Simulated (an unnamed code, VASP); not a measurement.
# BaTiO3: VASP beside the unnamed code

```
Ba Ti O
1.0
     2.84005    1.63971    2.33143
    -2.84005    1.63971    2.33143
     0.00000   -3.27941    2.33143
Ba Ti O
1 1 3
Cartesian
  0.0000 0.0000 -0.1305
  0.0000 0.0000 3.6108
  0.0000 -1.6082 4.5688
  -1.3928 0.8041 4.5688
  1.3928 0.8041 4.5688
```

Alike in both runs: task single point; functional r2SCAN; k mesh 6 × 6 × 6; occupations gaussian, width 0.05 eV; no spin polarisation.

```csv
,VASP,unnamed code
version,VASP 6.6.1,unnamed code
potentials or method,"VASP PAW PBE potentials, release 64 (Ba_sv, Ti_sv, O_h)","scalar-relativistic, plane waves, PAW"
plane-wave cutoff (eV),1480,500
valence electrons in the cell,40,40
```

The unnamed code gave:

| Property | Result |
| --- | --- |
| gap on the k mesh at the Fermi level (eV) | 2.85 |
| least direct gap on the mesh (eV) | 3.27 |
| pressure (GPa) | 0.3 |
| traceless stress, the component that is largest in VASP (GPa) | 0.64 |
| rms of the force components (eV/Å) | 0.287 |

Question: Which values does VASP return?

Answer: gap on the k mesh at the Fermi level (eV): 2.83; least direct gap on the mesh (eV): 3.29; pressure (GPa): 2.1; traceless stress, the component that is largest in VASP (GPa): 0.58; rms of the force components (eV/Å): 0.318.

VASP's potentials were made for PBE, not for r2SCAN. Atom by atom the forces differ by 0.057 eV/Å (rms over components).

Neither program's run includes spin-orbit coupling.

How long it took:

|  | VASP | unnamed code |
| --- | --- | --- |
| wall time | not given | 6.9 s |
| run on | 1 core | 1 thread |
| processor | Intel Xeon Platinum 8488C (Sapphire Rapids) | Intel Xeon 6975P-C (Granite Rapids) |
| launch command | `mpirun -np 1 vasp_std > vasp.out` | `dft run input.yaml --threads 1 --pin off --max-ram 2560MiB --backend cpu --events-out ev --progress --plain --runs-dir out` |

Each time is that of a single run on a host shared with other jobs, which can slow it. A time includes anything else that the run computed. The unnamed code was a development build. These times show the scale of the cost.
